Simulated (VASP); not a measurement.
Here is a VASP 6.6.1 calculation.

INCAR

```
SYSTEM = BaTiO3
PREC = Accurate ; ENCUT = 600
EDIFF = 1E-6 ; ISMEAR = 0
SIGMA = 0.02 ; LREAL = .False.
LASPH = .True. ; NELM = 120
ALGO = Normal ; ISIF = 2
LWAVE = .False. ; LCHARG = .False.
GGA = PE ; IVDW = 12
NBANDS = 28 ; GGA_COMPAT = .False.
```

File KPOINTS:

```
Automatic mesh
0
Gamma
  9 9 9
  0 0 0
```

POSCAR

```
BaTiO3
1.0
    2.8366696536      1.6377519881      2.3276455761
   -2.8366696536      1.6377519881      2.3276455761
    0.0000000000     -3.2755039762      2.3276455761
Ba Ti O
1 1 3
Direct
   -0.0031688312     -0.0031688312     -0.0031688312
    0.4842299901      0.4842299901      0.4842299901
    0.5101760462      0.5101760462      0.0177867488
    0.0177867488      0.5101760462      0.5101760462
    0.5101760462      0.0177867488      0.5101760462
```

Potentials or basis: VASP PAW PBE potentials, release 64 (Ba_sv, Ti_sv, O).

Command:

```sh
$ cat potpaw_PBE.64/Ba_sv/POTCAR potpaw_PBE.64/Ti_sv/POTCAR potpaw_PBE.64/O/POTCAR > POTCAR
$ mpirun -np 1 vasp_std > vasp.out
```

(1) What does it give for the pressure?

(2) Predict the largest force.

(3) Estimate the dispersion energy per atom.

Answers

(1) 1.5 GPa.

(2) 0.068 eV/Å.

(3) -0.262 eV.

The PBE+D3(BJ) single point behind this (5 atoms in its input) took 2.3 min (wall time) on one MPI rank of virtual AMD Turin. The host was shared with other jobs, which can slow a run.
